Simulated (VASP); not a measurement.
# Cr (I4_1/amd) in VASP: notebook

The runs below take Cr through single point, relaxation of cell and atoms, with r2SCAN.

All numbers are computed with VASP 6.6.1; they aren't measurements. Logs are shortened: lines on timing, memory, paths and dates and some standing lists are left out, and cuts for length are marked.

## (1) The cell of the first run

It takes space group I4_1/amd (No. 141, tetragonal). The conventional cell has a = 4.441 Å, b = 4.441 Å, c = 2.449 Å, α = 90.00°, β = 90.00°, γ = 90.00°. Within 3.0 Å of Cr (site symmetry -4m2) lie 10 Cr at 2.30 to 2.88 Å.

## (2) Single point, r2SCAN

POSCAR

```
Cr
1.0
   -2.2206300905      2.2206300905      1.2244959588
    2.2206300905     -2.2206300905      1.2244959588
    2.2206300905      2.2206300905     -1.2244959588
Cr
2
Direct
    0.0000000000      0.0000000000      0.0000000000
    0.7500000000      0.2500000000      0.5000000000
```

INCAR.step1

```
PREC     = Accurate       # precision mode
ENCUT    = 520            # plane-wave cutoff, eV
ISMEAR   = 0              # smearing method
SIGMA    = 0.1            # smearing width, eV
LREAL    = F              # projectors in reciprocal space
LASPH    = T              # aspherical terms in the spheres
NELM     = 60             # most SCF steps
NBANDS   = 19             # bands
GGA      = PE             # functional
ALGO     = Normal         # electronic algorithm
EDIFF    = 1E-4           # SCF threshold, eV
LWAVE    = T              # write WAVECAR
LCHARG   = F              # write CHGCAR
```

INCAR.step2

```
PREC     = Accurate       # precision mode
ENCUT    = 520            # plane-wave cutoff, eV
EDIFF    = 1E-6           # SCF threshold, eV
ISMEAR   = 0              # smearing method
SIGMA    = 0.1            # smearing width, eV
LREAL    = F              # projectors in reciprocal space
LASPH    = T              # aspherical terms in the spheres
NELM     = 60             # most SCF steps
ALGO     = Normal         # electronic algorithm
ISIF     = 2              # what is computed and relaxed
LWAVE    = F              # write WAVECAR
LCHARG   = F              # write CHGCAR
METAGGA  = R2SCAN         # meta-GGA
LMIXTAU  = T            
NBANDS   = 19             # bands
ISTART   = 1
```

KPOINTS

```
regular mesh
0
Gamma
  8 8 8
```

Potentials or basis: VASP PAW PBE potentials, release 64 (Cr_pv).

The run is started by

```
$ cat potpaw_PBE.64/Cr_pv/POTCAR > POTCAR
$ cp INCAR.step1 INCAR
$ mpirun -np 1 vasp_std > vasp.out
$ cp INCAR.step2 INCAR
$ mpirun -np 1 vasp_std > vasp.out
```

OUTCAR:

```text
PREC = Accurate
   ENCUT = 520
   EDIFF = 1E-6
   ISMEAR = 0
   LREAL = F
   LASPH = T
   NELM = 60
   ISIF = 2
   METAGGA = R2SCAN
   ISTART = 1

 ion  position               nearest neighbor table
   1  0.000  0.000  0.000-   2 2.30   2 2.30   2 2.30   2 2.30   2 2.88   2 2.88   2 2.88   2 2.88

   2  0.750  0.250  0.500-   1 2.30   1 2.30   1 2.30   1 2.30   1 2.88   1 2.88   1 2.88   1 2.88

  LATTYP: Found a body centered tetragonal cell.
 ALAT       =     4.4412601810
 C/A-ratio  =     0.5514182502

  Lattice vectors:

 A1 = (  -2.2206300905,   2.2206300905,   1.2244959588)
 A2 = (   2.2206300905,  -2.2206300905,   1.2244959588)
 A3 = (   2.2206300905,   2.2206300905,  -1.2244959588)

Analysis of symmetry for initial positions (statically):
=====================================================================
 Subroutine PRICEL returns:
 Original cell was already a primitive cell.

 Routine SETGRP: Setting up the symmetry group for a
 body centered tetragonal supercell.

 Subroutine GETGRP returns: Found 16 space group operations
 (whereof  8 operations were pure point group operations)
 out of a pool of 16 trial point group operations.

The static configuration has the point symmetry D_2d.
 The point group associated with its full space group is D_4h.

Analysis of symmetry for dynamics (positions and initial velocities):
=====================================================================
 Subroutine PRICEL returns:
 Original cell was already a primitive cell.

 Routine SETGRP: Setting up the symmetry group for a
 body centered tetragonal supercell.

 Subroutine GETGRP returns: Found 16 space group operations
 (whereof  8 operations were pure point group operations)
 out of a pool of 16 trial point group operations.

The dynamic configuration has the point symmetry D_2d.
 The point group associated with its full space group is D_4h.

 Subroutine INISYM returns: Found 16 space group operations
 (whereof  8 operations are pure point group operations),
 and found     1 'primitive' translations

----------------------------------------------------------------------------------------

                                     Primitive cell

  volume of cell :      24.1529

  direct lattice vectors                    reciprocal lattice vectors
    -2.220630090  2.220630090  1.224495959     0.000000000  0.225161319  0.408331278
     2.220630090 -2.220630090  1.224495959     0.225161319  0.000000000  0.408331278
     2.220630090  2.220630090 -1.224495959     0.225161319  0.225161319  0.000000000

  length of vectors
     3.370724900  3.370724900  3.370724900     0.466296099  0.466296099  0.318426191

  position of ions in fractional coordinates (direct lattice)
     0.000000000  0.000000000  0.000000000
     0.750000000  0.250000000  0.500000000

  ion indices of the primitive-cell ions
   primitive index   ion index
                 1           1
                 2           2

----------------------------------------------------------------------------------------

 KPOINTS: regular mesh

Automatic generation of k-mesh.
 Grid dimensions read from file:
 generate k-points for:    8    8    8

 Generating k-lattice:

  Cartesian coordinates                     Fractional coordinates (reciprocal lattice)
     0.000000000  0.028145165  0.051041410     0.125000000  0.000000000 -0.000000000
     0.028145165  0.000000000  0.051041410     0.000000000  0.125000000 -0.000000000
     0.028145165  0.028145165  0.000000000     0.000000000  0.000000000  0.125000000

  Length of vectors
     0.058287012  0.058287012  0.039803274

  Shift w.r.t. Gamma in fractional coordinates (k-lattice)
     0.000000000  0.000000000  0.000000000

 Subroutine IBZKPT returns following result:
 ===========================================

 Found     59 irreducible k-points:

 Following reciprocal coordinates:
            Coordinates               Weight
  0.000000  0.000000  0.000000      1.000000
  0.125000  0.000000 -0.000000      8.000000
  0.250000  0.000000 -0.000000      8.000000
  0.375000 -0.000000  0.000000      8.000000
  0.500000  0.000000 -0.000000      4.000000
  0.125000  0.125000 -0.000000      8.000000
[... 16 lines left out ...]
  0.250000  0.125000  0.125000     16.000000
  0.375000  0.125000  0.125000      8.000000
 [... further k-points ...]
   k-points           NKPTS =     59   k-points in BZ     NKDIM =     59   number of bands    NBANDS=     19
   number of dos      NEDOS =    301   number of ions     NIONS =      2
   total plane-waves  NPLWV =  21952
   dimension x,y,z NGX =    28 NGY =   28 NGZ =   28
   dimension x,y,z NGXF=    56 NGYF=   56 NGZF=   56
   ions per type =               2
   NGX,Y,Z   is equivalent  to a cutoff of  13.81, 13.81, 13.81 a.u.
   NGXF,Y,Z  is equivalent  to a cutoff of  27.62, 27.62, 27.62 a.u.
 SYSTEM =  unknown system
   PREC   = accura    normal or accurate (medium, high low for compatibility)
   ISTART =      1    job   : 0-new  1-cont  2-samecut
   ICHARG =      0    charge: 1-file 2-atom 10-const
   ISPIN  =      1    spin polarized calculation?
   LNONCOLLINEAR =      F non collinear calculations
   LSORBIT =      F    spin-orbit coupling
   LASPH  =      T    aspherical Exc in radial PAW
   ENCUT  =  520.0 eV  38.22 Ry    6.18 a.u.   6.27  6.27  6.27*2*pi/ulx,y,z
   NELM   =     60;   NELMIN=  2; NELMDL=  0     # of ELM steps
   EDIFF  = 0.1E-05   stopping-criterion for ELM
   LREAL  =      F    real-space projection
   EDIFFG = 0.1E-04   stopping-criterion for IOM
   NSW    =      0    number of steps for IOM
   IBRION =     -1    ionic relax: 0-MD 1-quasi-New 2-CG
   NFREE  =      0    steps in history (QN), initial steepest desc. (CG)
   ISIF   =      2    stress and relaxation
   ISYM   =      2    0-nonsym 1-usesym 2-fastsym
   POTIM  = 0.5000    time-step for ionic-motion
   TEBEG  =    0.0;   TEEND  =   0.0 temperature during run
   PSTRESS=    0.0 pullay stress
   NELECT =      24.0000    total number of electrons
   NUPDOWN=      -1.0000    fix difference up-down
   EMIN   =  10.00;   EMAX   =-10.00  energy-range for DOS
   EFERMI =   0.00;   METHOD = LEGACY
   ISMEAR =     0;   SIGMA  =   0.10  broadening in eV -4-tet -1-fermi 0-gaus
   EFERMI_NEDOS =   21; number of points for ismear=-14 and -15
   IALGO  =     38    algorithm
   IMIX   =      4    mixing-type and parameters
     AMIX     =   0.40;   BMIX     =  1.00
     AMIX_MAG =   1.60;   BMIX_MAG =  1.00
  volume/ion in A,a.u.               =      12.08        81.50
  Fermi-wavevector in a.u.,A,eV,Ry     =   1.633636  3.087125 36.310777  2.668767
  Thomas-Fermi vector in A             =   2.725408
   LORBIT       =      0    0 simple, 1 ext, 2 COOP (PROOUT), +10 PAW based schemes
   METAGGA = R2SCAN    functional components
   LHFCALC =     F    Hartree Fock is set to
   AEXX    =    0.0000 exact exchange contribution
   IVDW    =     0    specifies the selected vdW correction
   LEPSILON=     F    determine dielectric tensor
   LRPA    =     F    only Hartree local field effects (RPA)
 non-spin polarized calculation
 Gauss-broadening in eV      SIGMA  =   0.10
  energy-cutoff  :      520.00
  volume of cell :       24.15
 maximum number of plane-waves:       660
 NGX is ok and might be reduce to    28
   NGX = 13   NGY = 13   NGZ = 13

 number of electron      24.0000000 magnetization

 Free energy of the ion-electron system (eV)
  ---------------------------------------------------
  ext. energy  EPLUGINS =         0.00000000
  ---------------------------------------------------
  free energy    TOTEN  =       -28.06670352 eV

  energy without entropy =      -28.05883867  energy(sigma->0) =      -28.06277109

 E-fermi :  10.4979     XC(G=0): -14.5598

 val. band max:       10.4935916550   @ k =   0.2500   0.1250  -0.0000
 cond. band min:      10.5134190913   @ k =  -0.3750  -0.3750   0.3750
 fundamental gap:      0.0198274363
 Fermi energy:        10.4978705728

 k-point     1 :       0.0000    0.0000    0.0000
  band No.  band energies     occupation
      1     -34.6705      2.00000
      2     -34.6705      2.00000
      3     -33.8090      2.00000
      4     -33.7943      2.00000
      5     -33.6755      2.00000
      6     -33.6755      2.00000
[... 11 lines left out ...]
     18      14.0291      0.00000
     19      14.0769      0.00000

 k-point     2 :       0.1250    0.0000   -0.0000
  band No.  band energies     occupation
      1     -34.6612      2.00000
      2     -34.6181      2.00000
      3     -33.9216      2.00000
      4     -33.9033      2.00000
      5     -33.7023      2.00000
      6     -33.6680      2.00000
[... 11 lines left out ...]
     18      14.0273      0.00000
     19      14.0767      0.00000

 k-point     3 :       0.2500    0.0000   -0.0000
  band No.  band energies     occupation
      1     -34.6383      2.00000
      2     -34.5113      2.00000
      3     -34.1967      2.00000
      4     -34.1169      2.00000
      5     -33.7832      2.00000
      6     -33.6501      2.00000
[... 11 lines left out ...]
     18      14.0238      0.00000
     19      14.0731      0.00000

 k-point     4 :       0.3750   -0.0000    0.0000
  band No.  band energies     occupation
      1     -34.6149      2.00000
      2     -34.5632      2.00000
      3     -34.4351      2.00000
      4     -34.1650      2.00000
      5     -33.8928      2.00000
      6     -33.6326      2.00000
[... 11 lines left out ...]
     18      14.0193      0.00000
     19      14.0727      0.00000

 k-point     5 :       0.5000    0.0000   -0.0000
  band No.  band energies     occupation
      1     -34.6529      2.00000
      2     -34.6049      2.00000
      3     -34.5241      2.00000
      4     -34.0810      2.00000
      5     -33.9796      2.00000
      6     -33.6254      2.00000
[... 11 lines left out ...]
     18      14.0187      0.00000
     19      14.3970      0.00000
[... 334 lines left out ...]
      2     -34.2535      2.00000
      3     -34.2297      2.00000
      4     -34.2297      2.00000
      5     -33.7308      2.00000
      6     -33.7308      2.00000
[... 11 lines left out ...]
     18      12.6990      0.00000
     19      14.0910      0.00000

 k-point    22 :       0.1250    0.1250    0.1250
  band No.  band energies     occupation
      1     -34.5480      2.00000
      2     -34.5096      2.00000
      3     -34.1865      2.00000
      4     -34.1283      2.00000
      5     -33.8021      2.00000
      6     -33.7426      2.00000
[... 11 lines left out ...]
     18      14.0162      0.00000
     19      14.0759      0.00000

 k-point    23 :       0.2500    0.1250    0.1250
  band No.  band energies     occupation
      1     -34.6327      2.00000
      2     -34.4981      2.00000
      3     -34.3752      2.00000
      4     -34.1659      2.00000
      5     -33.8962      2.00000
      6     -33.7448      2.00000
[... 11 lines left out ...]
     18      14.0153      0.00000
     19      14.0796      0.00000

 k-point    24 :       0.3750    0.1250    0.1250
  band No.  band energies     occupation
      1     -34.7058      2.00000
      2     -34.5659      2.00000
      3     -34.4010      2.00000
      4     -34.0573      2.00000
      5     -34.0060      2.00000
      6     -33.7366      2.00000
[... 11 lines left out ...]
     18      14.0181      0.00000
     19      14.3542      0.00000

 [... further k-points ...]
[... 5 lines left out ...]
  --------------------------------------------------------------------------------------
  -------------------------------------------------------------------------------------
  Total        0.1620933      0.1620933      0.0800846      0.0000000     -0.0000000      0.0000000
  in kB       10.7524122     10.7524122      5.3123868      0.0000000     -0.0000000      0.0000000
  external PRESSURE =       8.9390704 kB  Pullay stress =       0.0000000 kB

 VOLUME and BASIS-vectors are now :
 -----------------------------------------------------------------------------
  energy-cutoff  :      520.00
  volume of cell :       24.15
      direct lattice vectors                 reciprocal lattice vectors
    -2.220630090  2.220630090  1.224495959     0.000000000  0.225161319  0.408331278
     2.220630090 -2.220630090  1.224495959     0.225161319  0.000000000  0.408331278
     2.220630090  2.220630090 -1.224495959     0.225161319  0.225161319  0.000000000

 POSITION                                       TOTAL-FORCE (eV/Angst)
 -----------------------------------------------------------------------------------
      0.00000      0.00000      0.00000        -0.000000      0.000000      0.000000
      0.00000      2.22063      0.61225         0.000000     -0.000000     -0.000000
 -----------------------------------------------------------------------------------
    total drift:                               -0.000000      0.000000      0.000000

  FREE ENERGIE OF THE ION-ELECTRON SYSTEM (eV)
  ---------------------------------------------------
  free  energy   TOTEN  =       -28.0667035153 eV

  energy  without entropy=      -28.0588386698  energy(sigma->0) =      -28.06277109
```

Run time: 68 s. Hardware: 1 thread of Intel Xeon 6975P-C (Granite Rapids), shared host; peak memory 0.17 GiB.

Results:

| Quantity | Value |
| --- | --- |
| Free energy | -28.0667 eV |
| Pressure | 0.9 GPa |
| Band gap on the k mesh | zero (band 12 reaches 11.62 eV, above the bottom of band 13 at 10.04 eV) |

Caveat: the k points lie up to 0.37 Å⁻¹ apart; the PAW data sets were made with another functional, which shifts forces and pressure a little; the run has no spin polarisation. Spin polarisation is off, so any magnetic state and its effect on volume and gap are missing.

## (3) Single point, r2SCAN, collinear spin, ferromagnetic start

This run uses another cell than the first one, of 13.43 Å³/atom, 1.112 times its volume.

POSCAR

```
Cr
1.0
   -2.3090310874      2.3090310874      1.2596190817
    2.3090310874     -2.3090310874      1.2596190817
    2.3090310874      2.3090310874     -1.2596190817
Cr
2
Direct
    0.0000000000      0.0000000000      0.0000000000
    0.7500000000      0.2500000000      0.5000000000
```

INCAR.step1

```
SYSTEM = Cr
PREC = Accurate
ENCUT = 520
ISMEAR = 0
SIGMA = 0.1
LREAL = .False.
LASPH = .True.
NELM = 150
ISPIN = 2
MAGMOM = 3 3
LMAXMIX = 4
NBANDS = 23
GGA = PE
ALGO = Normal
EDIFF = 1E-4
LWAVE = .True.
LCHARG = .False.
```

INCAR.step2

```
SYSTEM = Cr
PREC = Accurate
ENCUT = 520
EDIFF = 1E-6
ISMEAR = 0
SIGMA = 0.1
LREAL = .False.
LASPH = .True.
NELM = 150
ALGO = Normal
ISIF = 2
LWAVE = .False.
LCHARG = .False.
ISPIN = 2
MAGMOM = 3 3
LORBIT = 11
LMAXMIX = 4
METAGGA = R2SCAN
LMIXTAU = .True.
NBANDS = 23
ISTART = 1
```

KPOINTS

```
Automatic mesh
0
Gamma
  8 8 8
  0 0 0
```

Potentials or basis: VASP PAW PBE potentials, release 64 (Cr_pv).

The run is started by

```
$ cat potpaw_PBE.64/Cr_pv/POTCAR > POTCAR
$ cp INCAR.step1 INCAR
$ mpirun -np 1 vasp_std > vasp.out
$ cp INCAR.step2 INCAR
$ mpirun -np 1 vasp_std > vasp.out
```

Wall time 2.4 min (1 thread of Intel Xeon 6975P-C (Granite Rapids), shared host); peak memory 0.21 GiB.

It converged, with:

| Property | Result |
| --- | --- |
| Free energy | -27.9027 eV |
| Pressure | -18.4 GPa |
| Band gap on the k mesh | zero (filled and empty bands overlap) |
| Net moment | 0.00 μB per cell |
| Valence electrons inside the program's atomic spheres | Cr 11.14 |

Stress tensor (GPa, compression positive):
```
-18.73   0.00   0.00
  0.00 -18.73   0.00
  0.00   0.00 -17.87
```

Levels at points of the mesh, in eV from the Fermi level:
Spin up:
| k point | band 9 | band 10 | band 11 | band 12 | band 13 | band 14 | band 15 | band 16 |
| --- | --- | --- | --- | --- | --- | --- | --- | --- |
| (0.00, 0.00, 0.00) | -2.82 | -2.32 | -1.72 | 1.07 | 1.07 | 1.11 | 1.11 | 2.49 |
| (0.50, 0.00, 0.00) | -2.39 | -1.95 | -0.25 | -0.14 | -0.10 | 1.28 | 1.78 | 1.81 |
| (0.50, 0.50, 0.00) | -2.17 | -2.17 | -1.22 | -1.22 | 0.67 | 0.67 | 1.67 | 1.67 |
| (0.50, 0.50, 0.50) | -1.76 | -1.76 | -0.69 | -0.69 | 0.74 | 0.74 | 1.30 | 1.30 |
Spin down:
```csv
k point,band 9,band 10,band 11,band 12,band 13,band 14,band 15,band 16
"(0.00, 0.00, 0.00)",-2.82,-2.32,-1.72,1.07,1.07,1.11,1.11,2.49
"(0.50, 0.00, 0.00)",-2.39,-1.95,-0.25,-0.14,-0.10,1.28,1.78,1.81
"(0.50, 0.50, 0.00)",-2.17,-2.17,-1.22,-1.22,0.67,0.67,1.67,1.67
"(0.50, 0.50, 0.50)",-1.76,-1.76,-0.69,-0.69,0.74,0.74,1.30,1.30
```

Caveat: the starting moments collapsed, and a magnetic state may lie lower; the PAW data sets were made with another functional, which shifts forces and pressure a little.

## (4) Relaxation of cell and atoms, r2SCAN

This run uses another cell than the first one, of 13.43 Å³/atom, 1.112 times its volume.

POSCAR is that of step 3.

INCAR.step1

```
SYSTEM = Cr
ALGO = Normal ; EDIFF = 1E-4
ENCUT = 600 ; GGA = PE
ISMEAR = 0 ; LASPH = .True.
LCHARG = .False. ; LREAL = .False.
LWAVE = .True. ; NELM = 80
PREC = Accurate ; SIGMA = 0.1
```

INCAR.step2

```
SYSTEM = Cr
ALGO = Normal ; EDIFF = 1E-6
EDIFFG = -0.04 ; ENCUT = 600
IBRION = 2 ; ISIF = 3
ISMEAR = 0 ; ISTART = 1
LASPH = .True. ; LCHARG = .False.
LMIXTAU = .True. ; LREAL = .False.
LWAVE = .False. ; METAGGA = R2SCAN
NELM = 80 ; NSW = 90
PREC = Accurate ; SIGMA = 0.1
```

KPOINTS

```
k-points
0
Gamma
  8 8 8
  0 0 0
```

The run is started by

```
$ cat potpaw_PBE.64/Cr_pv/POTCAR > POTCAR
$ cp INCAR.step1 INCAR
$ mpirun -np 1 vasp_std > vasp.out
$ cp INCAR.step2 INCAR
$ mpirun -np 1 vasp_std > vasp.out
```

Wall time 4.3 min (1 thread of Intel Xeon 6975P-C (Granite Rapids), shared host); peak memory 0.18 GiB.

It converged, with:

* Free energy: -28.0699 eV
* Relaxed volume: 12.11 Å³/atom
* Relaxed cell: a = 3.377 Å, b = 3.377 Å, c = 3.377 Å, α = 97.51°, β = 97.51°, γ = 137.60°
* Space group after relaxing (to 0.05 Å): I4_1/amd (No. 141)
* Energy gained by relaxing: 83.5 meV/atom
* Ionic steps: 5
* Pressure after relaxing: 0.2 GPa
* Band gap on the k mesh: zero (band 12 reaches 11.61 eV, above the bottom of band 13 at 10.01 eV)

Stress tensor (GPa, compression positive):
```
0.05 0.00 0.00
0.00 0.05 0.00
0.00 0.00 0.52
```

Step by step:
| step | energy change (eV) | largest force (eV/Å) | pressure (GPa) | volume (Å³) |
| --- | --- | --- | --- | --- |
| 1 | 0.0000 | 0.0000 | -18.51 | 26.86 |
| 2 | 0.1494 | 0.0000 | 38.18 | 21.27 |
| 3 | -0.1665 | 0.0000 | -1.06 | 24.31 |
| 4 | -0.1667 | 0.0000 | 0.21 | 24.21 |
| 5 | -0.1670 | 0.0000 | 0.21 | 24.21 |

Final structure:
```xyz
2
Lattice="-2.2262 2.2262 1.2212 2.2262 -2.2262 1.2212 2.2262 2.2262 -1.2212" Properties=species:S:1:pos:R:3 pbc="T T T"
Cr    2.2262    2.2262   -1.2212
Cr    0.0000    2.2263    0.6106
```

Levels at points of the mesh, in eV from the Fermi level:
| k point | band 9 | band 10 | band 11 | band 12 | band 13 | band 14 | band 15 | band 16 |
| --- | --- | --- | --- | --- | --- | --- | --- | --- |
| (0.00, 0.00, 0.00) | -3.17 | -2.58 | -1.93 | 1.15 | 1.15 | 1.20 | 1.20 | 2.84 |
| (0.50, 0.00, 0.00) | -2.74 | -2.14 | -0.24 | -0.15 | -0.11 | 1.40 | 2.08 | 2.11 |
| (0.50, 0.50, 0.00) | -2.46 | -2.46 | -1.32 | -1.32 | 0.79 | 0.79 | 1.88 | 1.88 |
| (0.50, 0.50, 0.50) | -1.95 | -1.95 | -0.63 | -0.63 | 0.79 | 0.79 | 1.44 | 1.44 |

Caveat: the PAW data sets were made with another functional, which shifts forces and pressure a little; the run has no spin polarisation.
